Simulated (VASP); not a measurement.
Wanted: the native input for a VASP 6.6.1 run.

- Task: single point
- Functional: PBE
- Potentials or basis: VASP PAW PBE potentials, release 64 (Al, H)
- Cutoff: 500 eV
- k mesh: 4 × 4 × 6
- Occupations: gaussian, width 0.1 eV
- Spin: no spin polarisation
- Dipole correction: no
- Further INCAR settings: ALGO = Normal; EDIFF = 1e-06; NBANDS = 16

The structure of AlH3 lies in POSCAR:

```
AlH3
1.0
    4.7423140286      0.0000000000      0.0000000000
    0.0000000000      4.7423140286      0.0000000000
    0.0000000000      0.0000000000      3.4357811183
Al H
2 6
Direct
    0.5000000000      0.5000000000      0.0000000000
    0.0000000000      0.0000000000      0.0000000000
    0.8053833482      0.3053833482      0.0000000000
    0.6946166518      0.8053833482      0.0000000000
    0.5000000000      0.5000000000      0.5000000000
    0.1946166518      0.6946166518      0.0000000000
    0.3053833482      0.1946166518      0.0000000000
    0.0000000000      0.0000000000      0.5000000000
```

The input as run:

INCAR

```
PREC = Accurate ; ENCUT = 500
EDIFF = 1E-6 ; ISMEAR = 0
SIGMA = 0.1 ; LREAL = F
LASPH = T ; NELM = 120
ALGO = Normal ; ISIF = 2
LWAVE = F ; LCHARG = T
GGA = PE ; LELF = T
LVHAR = T ; NBANDS = 16
GGA_COMPAT = F
```

KPOINTS

```
Automatic mesh
0
Gamma
  4 4 6
```

Potentials or basis: VASP PAW PBE potentials, release 64 (Al, H).

Command:

```sh
$ cat potpaw_PBE.64/Al/POTCAR potpaw_PBE.64/H/POTCAR > POTCAR
$ mpirun -np 1 vasp_std > vasp.out
```

It gave:

| Property | Result |
| --- | --- |
| Pressure | -0.4 GPa |
| Largest force | 0.016 eV/Å |
| Band gap on the k mesh | 0.75 eV (least direct gap 1.26 eV) |

It used 24 s of CPU time on 1 thread of Intel(R) Xeon(R) Processor (Emerald Rapids) (shared host).
